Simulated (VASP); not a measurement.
# Ni (Fm-3m) in VASP: a series of runs

The runs below take Ni through single point, with PBE.

Everything below comes from runs of VASP 6.6.1. Logs are shortened: lines on timing, memory, paths and dates and some standing lists are left out, and cuts for length are marked.

### 1 The cell of the first run

Symmetry: Fm-3m, No. 225, cubic system. The conventional cell has a = 3.540 Å, b = 3.540 Å, c = 3.540 Å, α = 90.00°, β = 90.00°, γ = 90.00°. Ni (site symmetry m-3m) has 12 Ni at 2.50 Å within 3.3 Å.

### 2 Single point, PBE, collinear spin, antiferromagnetic start

Input file INCAR:

```
PREC     = Accurate       # precision mode
ENCUT    = 520            # plane-wave cutoff, eV
EDIFF    = 1E-6           # SCF threshold, eV
ISMEAR   = -1             # smearing method
SIGMA    = 0.05           # smearing width, eV
LREAL    = False          # projectors in reciprocal space
LASPH    = True           # aspherical terms in the spheres
NELM     = 150            # most SCF steps
ALGO     = Normal         # electronic algorithm
ISIF     = 2              # what is computed and relaxed
LWAVE    = False          # write WAVECAR
LCHARG   = False          # write CHGCAR
ISPIN    = 2              # spin polarisation
MAGMOM   = 2 -2           # initial moments
LORBIT   = 11             # projections on sites
LMAXMIX  = 4              # l up to which the mixer works
GGA      = PE             # functional
NBANDS   = 21             # bands
ISYM     = 0
```

Input file KPOINTS:

```
Automatic mesh
0
Gamma
  8 10 13
```

Input file POSCAR:

```
Ni
1.0
   -1.7698700000     -1.7698700000     -3.5397400000
    1.7698700000     -1.7698700000      0.0000000000
   -1.7698700000     -1.7698700000      0.0000000000
Ni
2
Direct
    0.0000000000      0.0000000000      0.0000000000
    0.5000000000      0.5000000000      0.0000000000
```

Potentials or basis: VASP PAW PBE potentials, release 64 (Ni).

On the command line:

```
> cat potpaw_PBE.64/Ni/POTCAR > POTCAR
> mpirun -np 1 vasp_std > vasp.out
```

OUTCAR:

```text
PREC = Accurate
   ENCUT = 520
   EDIFF = 1E-6
   ISMEAR = -1
   LREAL = False
   LASPH = True
   NELM = 150
   ISIF = 2
   ISPIN = 2
   LORBIT = 11
   GGA = PE
   ISYM = 0

 ion  position               nearest neighbor table
   1  0.000  0.000  0.000-   2 2.50   2 2.50   2 2.50   2 2.50   2 2.50   2 2.50   2 2.50   2 2.50

   2  0.500  0.500  0.000-   1 2.50   1 2.50   1 2.50   1 2.50   1 2.50   1 2.50   1 2.50   1 2.50

IMPORTANT INFORMATION: All symmetrisations will be switched off!
NOSYMM: (Re-)initialisation of all symmetry stuff for point group C_1.

----------------------------------------------------------------------------------------

                                     Primitive cell

  volume of cell :      22.1760

  direct lattice vectors                    reciprocal lattice vectors
    -1.769870000 -1.769870000 -3.539740000     0.000000000  0.000000000 -0.282506625
     1.769870000 -1.769870000  0.000000000     0.282506625 -0.282506625  0.000000000
    -1.769870000 -1.769870000  0.000000000    -0.282506625 -0.282506625  0.282506625

  length of vectors
     4.335278411  2.502974158  2.502974158     0.282506625  0.399524700  0.489315828

  position of ions in fractional coordinates (direct lattice)
     0.000000000  0.000000000  0.000000000
     0.500000000  0.500000000  0.000000000

  ion indices of the primitive-cell ions
   primitive index   ion index
                 1           1
                 2           2

----------------------------------------------------------------------------------------

 KPOINTS: Automatic mesh

Automatic generation of k-mesh.
 Grid dimensions read from file:
 generate k-points for:    8   10   13

 Generating k-lattice:

  Cartesian coordinates                     Fractional coordinates (reciprocal lattice)
     0.000000000  0.000000000 -0.035313328     0.125000000  0.000000000  0.000000000
     0.028250662 -0.028250662  0.000000000     0.000000000  0.100000000  0.000000000
    -0.021731279 -0.021731279  0.021731279     0.000000000  0.000000000  0.076923077

  Length of vectors
     0.035313328  0.039952470  0.037639679

  Shift w.r.t. Gamma in fractional coordinates (k-lattice)
     0.000000000  0.000000000  0.000000000

 -----------------------------------------------------------------------------
|                                                                             |
|           W    W    AA    RRRRR   N    N  II  N    N   GGGG   !!!           |
|           W    W   A  A   R    R  NN   N  II  NN   N  G    G  !!!           |
|           W    W  A    A  R    R  N N  N  II  N N  N  G       !!!           |
|           W WW W  AAAAAA  RRRRR   N  N N  II  N  N N  G  GGG   !            |
|           WW  WW  A    A  R   R   N   NN  II  N   NN  G    G                |
|           W    W  A    A  R    R  N    N  II  N    N   GGGG   !!!           |
|                                                                             |
|     Your reciprocal lattice and k-lattice belong to different lattice       |
|     classes:                                                                |
|                                                                             |
|        The reciprocal lattice is simple tetragonal,                         |
|        whereas your k-lattice is simple monoclinic.                         |
|                                                                             |
|     Results are often still useful ...                                      |
|                                                                             |
 -----------------------------------------------------------------------------

 WARNING: IBZKPT: internal override: KBLOWUP is changed to .FALSE.
      ... skipping the blow-up phase ...

 Subroutine IBZKPT returns following result:
 ===========================================

 Found    522 irreducible k-points:

 Following reciprocal coordinates:
            Coordinates               Weight
  0.000000  0.000000  0.000000      1.000000
  0.125000  0.000000  0.000000      2.000000
  0.250000  0.000000  0.000000      2.000000
  0.375000  0.000000  0.000000      2.000000
  0.500000  0.000000  0.000000      1.000000
  0.000000  0.100000  0.000000      2.000000
[... 16 lines left out ...]
  0.125000  0.300000  0.000000      2.000000
  0.250000  0.300000  0.000000      2.000000
 [... further k-points ...]
   k-points           NKPTS =    522   k-points in BZ     NKDIM =    522   number of bands    NBANDS=     21
   number of dos      NEDOS =    301   number of ions     NIONS =      2
   total plane-waves  NPLWV =  12800
   dimension x,y,z NGX =    32 NGY =   20 NGZ =   20
   dimension x,y,z NGXF=    64 NGYF=   40 NGZF=   40
   ions per type =               2
   NGX,Y,Z   is equivalent  to a cutoff of  12.27, 13.28, 13.28 a.u.
   NGXF,Y,Z  is equivalent  to a cutoff of  24.54, 26.57, 26.57 a.u.
 SYSTEM =  unknown system
[... 82 lines left out ...]
      2       4.7658      1.00000
      3       5.4028      1.00000
      4       7.0569      1.00000
      5       7.1820      1.00000
      6       7.1823      1.00000
[... 13 lines left out ...]
     20      34.8753      0.00000
     21      35.4563      0.00000

 k-point     3 :       0.2500    0.0000    0.0000
  band No.  band energies     occupation
      1       1.0048      1.00000
      2       4.6642      1.00000
      3       5.5817      1.00000
      4       6.8513      1.00000
      5       7.3476      1.00000
      6       7.3479      1.00000
[... 13 lines left out ...]
     20      32.5463      0.00000
     21      33.6999      0.00000
[... 457 lines left out ...]
 k-point    23 :       0.1250    0.3000    0.0000
  band No.  band energies     occupation
      1       2.5380      1.00000
      2       5.6426      1.00000
      3       5.9465      1.00000
      4       6.6657      1.00000
      5       7.0580      1.00000
      6       7.3077      1.00000
[... 13 lines left out ...]
     20      37.4405      0.00000
     21      37.8866      0.00000

 k-point    24 :       0.2500    0.3000    0.0000
  band No.  band energies     occupation
      1       2.9784      1.00000
      2       5.3979      1.00000
      3       6.1837      1.00000
      4       6.7657      1.00000
      5       7.0419      1.00000
      6       7.2958      1.00000
[... 13 lines left out ...]
     20      34.9036      0.00000
     21      38.3848      0.00000

 [... further k-points ...]

 spin component 2

 k-point     1 :       0.0000    0.0000    0.0000
  band No.  band energies     occupation
      1       0.2137      1.00000
      2       4.7662      1.00000
      3       5.3405      1.00000
      4       7.1257      1.00000
      5       7.1261      1.00000
      6       7.1302      1.00000
[... 13 lines left out ...]
     20      36.3777      0.00000
     21      36.3786      0.00000

 k-point     2 :       0.1250    0.0000    0.0000
  band No.  band energies     occupation
      1       0.4146      1.00000
      2       4.7658      1.00000
      3       5.4027      1.00000
      4       7.0569      1.00000
      5       7.1819      1.00000
      6       7.1823      1.00000
[... 13 lines left out ...]
     20      34.8753      0.00000
     21      35.4563      0.00000

 k-point     3 :       0.2500    0.0000    0.0000
  band No.  band energies     occupation
      1       1.0048      1.00000
      2       4.6642      1.00000
      3       5.5816      1.00000
      4       6.8513      1.00000
      5       7.3475      1.00000
      6       7.3479      1.00000
[... 13 lines left out ...]
     20      32.5463      0.00000
     21      33.6999      0.00000
[... 457 lines left out ...]
 k-point    23 :       0.1250    0.3000    0.0000
  band No.  band energies     occupation
      1       2.5380      1.00000
      2       5.6426      1.00000
      3       5.9465      1.00000
      4       6.6657      1.00000
      5       7.0580      1.00000
      6       7.3077      1.00000
[... 13 lines left out ...]
     20      37.4405      0.00000
     21      37.8866      0.00000

 k-point    24 :       0.2500    0.3000    0.0000
  band No.  band energies     occupation
      1       2.9784      1.00000
      2       5.3979      1.00000
      3       6.1837      1.00000
      4       6.7657      1.00000
      5       7.0418      1.00000
      6       7.2958      1.00000
[... 13 lines left out ...]
     20      34.9036      0.00000
     21      38.3848      0.00000

 [... further k-points ...]

------------------------ aborting loop because EDIFF is reached ----------------------------------------

  FORCE on cell =-STRESS in cart. coord.  units (eV):
  Direction    XX          YY          ZZ          XY          YZ          ZX
  --------------------------------------------------------------------------------------
  -------------------------------------------------------------------------------------
  Total       -0.6140709     -0.6140709     -0.5886955     -0.0018768     -0.0014208     -0.0014207
  in kB      -44.3654616    -44.3654650    -42.5321392     -0.1355977     -0.1026474     -0.1026465
  external PRESSURE =     -43.7543553 kB  Pullay stress =       0.0000000 kB

 VOLUME and BASIS-vectors are now :
 -----------------------------------------------------------------------------
  energy-cutoff  :      520.00
  volume of cell :       22.18
      direct lattice vectors                 reciprocal lattice vectors
    -1.769870000 -1.769870000 -3.539740000     0.000000000  0.000000000 -0.282506625
     1.769870000 -1.769870000  0.000000000     0.282506625 -0.282506625  0.000000000
    -1.769870000 -1.769870000  0.000000000    -0.282506625 -0.282506625  0.282506625

 POSITION                                       TOTAL-FORCE (eV/Angst)
 -----------------------------------------------------------------------------------
      0.00000      0.00000      0.00000         0.000000     -0.000000      0.000000
      0.00000     -1.76987     -1.76987        -0.000000      0.000000     -0.000000
 -----------------------------------------------------------------------------------
    total drift:                                0.000000     -0.000000     -0.000001

  FREE ENERGIE OF THE ION-ELECTRON SYSTEM (eV)
  ---------------------------------------------------
  free  energy   TOTEN  =       -10.8477846274 eV

  energy  without entropy=      -10.7913867018  energy(sigma->0) =      -10.81958566

 total charge

# of ion       s       p       d       tot
------------------------------------------
    1        0.485   0.476   8.318   9.279
    2        0.485   0.476   8.318   9.279
--------------------------------------------------
tot          0.971   0.952  16.636  18.559

 magnetization (x)

# of ion       s       p       d       tot
------------------------------------------
    1        0.000   0.001   0.093   0.094
    2       -0.000  -0.001  -0.093  -0.094
--------------------------------------------------
tot          0.000   0.000  -0.000  -0.000
```

Run time: 7.2 min. Hardware: 1 thread of Intel Xeon Platinum 8488C (Sapphire Rapids), shared host; peak memory 0.42 GiB.

What came out:

| Property | Result |
| --- | --- |
| Free energy | -10.8478 eV |
| Pressure | -4.4 GPa |
| Band gap on the k mesh | zero (filled and empty bands overlap) |
| Net moment | 0.00 μB per cell |
| Site moments | Ni +0.09, -0.09 μB |
| Valence electrons inside the program's atomic spheres | Ni 9.28 |

Levels at points of the mesh, in eV from the Fermi level:
Spin up:
```tsv
k point	band 8	band 9	band 10	band 11	band 12	band 13
(0.00, 0.00, 0.00)	-0.73	-0.03	0.16	0.16	2.60	9.37
(0.50, 0.00, 0.00)	-1.00	-0.93	-0.93	-0.41	-0.36	19.24
(0.00, 0.50, 0.00)	-1.15	-0.79	-0.72	1.35	1.47	11.64
(0.50, 0.50, 0.00)	-0.10	-0.07	-0.03	-0.01	0.04	5.92
```
Spin down:
```tsv
k point	band 7	band 8	band 9	band 10	band 11	band 12	band 13	band 14
(0.00, 0.00, 0.00)	-0.74	-0.73	-0.03	0.16	0.16	2.60	9.37	14.84
(0.50, 0.00, 0.00)	-1.00	-1.00	-0.93	-0.93	-0.41	-0.36	19.24	19.24
(0.00, 0.50, 0.00)	-1.19	-1.15	-0.79	-0.72	1.35	1.47	11.64	11.65
(0.50, 0.50, 0.00)	-0.11	-0.10	-0.07	-0.03	-0.01	0.04	5.92	5.95
```

Caveat: the cell stands under tension.

### 3 Single point, PBE, collinear spin

Input file INCAR:

```
SYSTEM = Ni
PREC = Accurate ; ENCUT = 520
EDIFF = 1E-7 ; ISMEAR = -1
SIGMA = 0.05 ; LREAL = .False.
LASPH = .True. ; NELM = 150
ALGO = Normal ; ISIF = 2
LWAVE = .False. ; LCHARG = .True.
ISPIN = 2 ; MAGMOM = 0.06 0.06
LORBIT = 11 ; LMAXMIX = 4
GGA = PE ; LELF = .True.
LVHAR = .True. ; NBANDS = 21
ISYM = 0
```

Input file KPOINTS:

```
Automatic mesh
0
Gamma
  8 10 13
  0 0 0
```

POSCAR is that of step 2.

Potentials or basis: VASP PAW PBE potentials, release 64 (Ni).

On the command line:

```
> cat potpaw_PBE.64/Ni/POTCAR > POTCAR
> mpirun -np 1 vasp_std > vasp.out
```

Wall time 5.5 min (1 thread of Intel Xeon Platinum 8488C (Sapphire Rapids), shared host); peak memory 0.41 GiB.

Results (log left out):

| Item | Value |
| --- | --- |
| Free energy | -10.9524 eV |
| Pressure | -3.3 GPa |
| Net moment | 1.31 μB per cell |
| Site moments | Ni +0.67 μB |
| Valence electrons inside the program's atomic spheres | Ni 9.28 |

Stress tensor (GPa, compression positive):
```
-3.31 -0.19  0.01
-0.19 -3.31  0.01
 0.01  0.01 -3.21
```

Levels at points of the mesh, in eV from the Fermi level:
Spin up:
```
           k point  band 9  band 10  band 11  band 12  band 13  band 14
(0.00, 0.00, 0.00)   -0.57    -0.51    -0.50     2.43     9.04    14.64
(0.50, 0.00, 0.00)   -1.59    -1.59    -0.92    -0.92    19.01    19.01
(0.00, 0.50, 0.00)   -1.40    -1.40     0.90     0.90    11.35    11.35
(0.50, 0.50, 0.00)   -0.63    -0.63    -0.26    -0.26     5.51     5.51
```
Spin down:
| k point | band 7 | band 8 | band 9 | band 10 | band 11 | band 12 | band 13 | band 14 |
| --- | --- | --- | --- | --- | --- | --- | --- | --- |
| (0.00, 0.00, 0.00) | -0.65 | -0.65 | 0.06 | 0.38 | 0.39 | 2.39 | 9.30 | 14.66 |
| (0.50, 0.00, 0.00) | -0.78 | -0.78 | -0.78 | -0.78 | -0.30 | -0.30 | 19.09 | 19.09 |
| (0.00, 0.50, 0.00) | -1.10 | -1.10 | -0.56 | -0.56 | 1.51 | 1.51 | 11.54 | 11.54 |
| (0.50, 0.50, 0.00) | -0.32 | -0.32 | 0.15 | 0.15 | 0.16 | 0.16 | 5.95 | 5.95 |

Caveat: the cell stands under tension.

### 4 Single point, PBE, collinear spin, antiferromagnetic start

Input file INCAR:

```
SYSTEM = Ni
PREC     = Accurate       ! precision mode
ENCUT    = 520            ! plane-wave cutoff, eV
EDIFF    = 1E-7           ! SCF threshold, eV
ISMEAR   = -1             ! smearing method
SIGMA    = 0.05           ! smearing width, eV
LREAL    = .FALSE.        ! projectors in reciprocal space
LASPH    = .TRUE.         ! aspherical terms in the spheres
NELM     = 150            ! most SCF steps
ALGO     = Normal         ! electronic algorithm
ISIF     = 2              ! what is computed and relaxed
LWAVE    = .FALSE.        ! write WAVECAR
LCHARG   = .TRUE.         ! write CHGCAR
ISPIN    = 2              ! spin polarisation
MAGMOM   = 1.3 -1.3       ! initial moments
LORBIT   = 11             ! projections on sites
LMAXMIX  = 4              ! l up to which the mixer works
GGA      = PE             ! functional
LELF     = .TRUE.         ! ELF
LVHAR    = .TRUE.       
NBANDS   = 21             ! bands
ISYM     = 0
```

Input file KPOINTS:

```
regular mesh
0
G
  8 10 13
  0 0 0
```

POSCAR is that of step 3.

On the command line:

```
> cat potpaw_PBE.64/Ni/POTCAR > POTCAR
> mpirun -np 1 vasp_std > vasp.out
```

Run time: 6.9 min. Hardware: 1 thread of Intel Xeon Platinum 8488C (Sapphire Rapids), shared host; peak memory 0.41 GiB.

The run converged. Its results:

```yaml
Free_energy: -10.8478 eV
Pressure: -4.4 GPa
Band_gap_on_the_k_mesh: zero (filled and empty bands overlap)
Net_moment: 0.00 μB per cell
Site_moments: Ni +0.09, -0.09 μB
Valence_electrons_inside_the_program's_atomic_spheres: Ni 9.28
```

Stress tensor (GPa, compression positive):
```
-4.43 -0.01 -0.01
-0.01 -4.43 -0.01
-0.01 -0.01 -4.25
```

Levels at points of the mesh, in eV from the Fermi level:
Spin up:
```tsv
k point	band 8	band 9	band 10	band 11	band 12	band 13
(0.00, 0.00, 0.00)	-0.73	-0.03	0.16	0.16	2.60	9.37
(0.50, 0.00, 0.00)	-1.00	-0.93	-0.93	-0.41	-0.36	19.24
(0.00, 0.50, 0.00)	-1.15	-0.79	-0.72	1.35	1.47	11.64
(0.50, 0.50, 0.00)	-0.10	-0.07	-0.03	-0.01	0.04	5.92
```
Spin down:
```
           k point  band 6  band 7  band 8  band 9  band 10  band 11  band 12  band 13  band 14  band 15
(0.00, 0.00, 0.00)   -1.80   -0.74   -0.73   -0.03     0.16     0.16     2.60     9.37    14.84    14.84
(0.50, 0.00, 0.00)   -1.32   -1.00   -1.00   -0.93    -0.93    -0.41    -0.36    19.24    19.24    19.24
(0.00, 0.50, 0.00)   -2.16   -1.19   -1.15   -0.79    -0.72     1.35     1.47    11.64    11.65    12.95
(0.50, 0.50, 0.00)   -1.79   -0.11   -0.10   -0.07    -0.03    -0.01     0.04     5.92     5.95    22.17
```

Caveat: the cell stands under tension.

### 5 Single point, PBE, collinear spin

Input file INCAR:

```
SYSTEM = Ni
  PREC = Accurate
  ENCUT = 520
  EDIFF = 1E-6
  ISMEAR = -1
  SIGMA = 0.05
  LREAL = .False.
  LASPH = .True.
  NELM = 150
  ALGO = Normal
  ISIF = 2
  LWAVE = .False.
  LCHARG = .False.
  ISPIN = 2
  MAGMOM = 2 0
  LORBIT = 11
  LMAXMIX = 4
  GGA = PE
  NBANDS = 21
  ISYM = 0
```

Input file KPOINTS:

```
regular mesh
0
Gamma
  8 10 13
  0 0 0
```

POSCAR is that of step 4.

On the command line:

```
> cat potpaw_PBE.64/Ni/POTCAR > POTCAR
> mpirun -np 1 vasp_std > vasp.out
```

Run time: 3.5 min. Hardware: 1 thread of Intel Xeon Platinum 8488C (Sapphire Rapids), shared host; peak memory 0.41 GiB.

The run converged. Its results:

| Item | Value |
| --- | --- |
| Free energy | -10.9524 eV |
| Pressure | -3.2 GPa |
| Net moment | 1.31 μB per cell |
| Site moments | Ni +0.67 μB |
| Valence electrons inside the program's atomic spheres | Ni 9.28 |

Stress tensor (GPa, compression positive):
```
-3.25 -0.19  0.01
-0.19 -3.25  0.01
 0.01  0.01 -3.15
```

Levels at points of the mesh, in eV from the Fermi level:
Spin up:
```
           k point  band 9  band 10  band 11  band 12  band 13  band 14
(0.00, 0.00, 0.00)   -0.57    -0.51    -0.50     2.43     9.04    14.64
(0.50, 0.00, 0.00)   -1.59    -1.59    -0.92    -0.92    19.01    19.01
(0.00, 0.50, 0.00)   -1.40    -1.40     0.90     0.90    11.35    11.35
(0.50, 0.50, 0.00)   -0.63    -0.63    -0.26    -0.26     5.51     5.51
```
Spin down:
```tsv
k point	band 8	band 9	band 10	band 11	band 12	band 13
(0.00, 0.00, 0.00)	-0.65	0.06	0.38	0.39	2.39	9.30
(0.50, 0.00, 0.00)	-0.78	-0.78	-0.78	-0.30	-0.30	19.09
(0.00, 0.50, 0.00)	-1.10	-0.56	-0.56	1.51	1.51	11.54
(0.50, 0.50, 0.00)	-0.32	0.15	0.15	0.16	0.16	5.95
```

Caveat: the cell stands under tension.
